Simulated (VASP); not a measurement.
Wanted: the native input for a VASP 6.6.1 run.

| Quantity | Value |
| --- | --- |
| Task | relaxation of the atoms |
| Functional | PBEsol |
| Potentials or basis | VASP PAW PBE potentials, release 64 (O, Co, Pd, H) |
| Cutoff | 520 eV |
| k mesh | 12 × 12 × 1 |
| Occupations | gaussian, width 0.1 eV |
| Spin | no spin polarisation |
| Dipole correction | yes |
| Atoms held fixed (from 0) | [0, 1, 4] |
| Further INCAR settings | ALGO = Normal; EDIFF = 1e-06; IBRION = 2; EDIFFG = -0.03; NSW = 90 |

The structure of Co2HPdO4 lies in POSCAR:

```
Co2HPdO4
1.0
    2.8149341055      0.0000000000      0.0000000000
   -1.4074670527      2.4378044453      0.0000000000
    0.0000000000      0.0000000000     26.7806301527
O Co Pd H
4 2 1 1
Selective dynamics
Direct
    0.0000000000      0.0000000000      0.3173935771  F F F
    0.6666666667      0.3333333333      0.3885818984  F F F
    0.6666666667      0.3333333333      0.5366390523  T T T
    0.3333333333      0.6666666667      0.6059737673  T T T
    0.3333333333      0.6666666667      0.3529877377  F F F
    0.0000000000      0.0000000000      0.5731669845  T T T
    0.6666666667      0.3333333333      0.4625774266  T T T
    0.0000000000      0.0000000000      0.6321120619  T T T
```

One way to write it, as run:

INCAR

```
SYSTEM = Co2HPdO4
PREC = Accurate
ENCUT = 520
EDIFF = 1E-6
ISMEAR = 0
SIGMA = 0.1
LREAL = .FALSE.
LASPH = .TRUE.
NELM = 60
ALGO = Normal
ISIF = 2
LWAVE = .FALSE.
LCHARG = .FALSE.
LDIPOL = .TRUE.
IDIPOL = 3
DIPOL = 0.5 0.5 0.484
GGA = PS
IBRION = 2
NSW = 90
EDIFFG = -0.03
```

KPOINTS

```
Automatic mesh
0
G
  12 12 1
  0 0 0
```

Potentials or basis: VASP PAW PBE potentials, release 64 (O, Co, Pd, H).

Launch:

```bash
$ cat potpaw_PBE.64/O/POTCAR potpaw_PBE.64/Co/POTCAR potpaw_PBE.64/Pd/POTCAR potpaw_PBE.64/H/POTCAR > POTCAR
$ mpirun -np 1 vasp_std > vasp.out
```

It gave:

| Item | Value |
| --- | --- |
| Energy gained by relaxing | 33.6 meV/atom |
| Ionic steps | 17 |
| Band gap on the k mesh | zero (an odd number of electrons rules out a gap without spin polarisation) |

Caveat: an odd number of electrons without spin polarisation forces a metal; a magnetic or distorted state may lie lower; the run has no spin polarisation; semilocal functionals often make such compounds metallic where correlation or magnetic order opens a gap, which also shifts bond lengths.

It took 67 min on 1 thread of Intel Xeon 8259CL (shared host), peak memory 0.43 GiB.
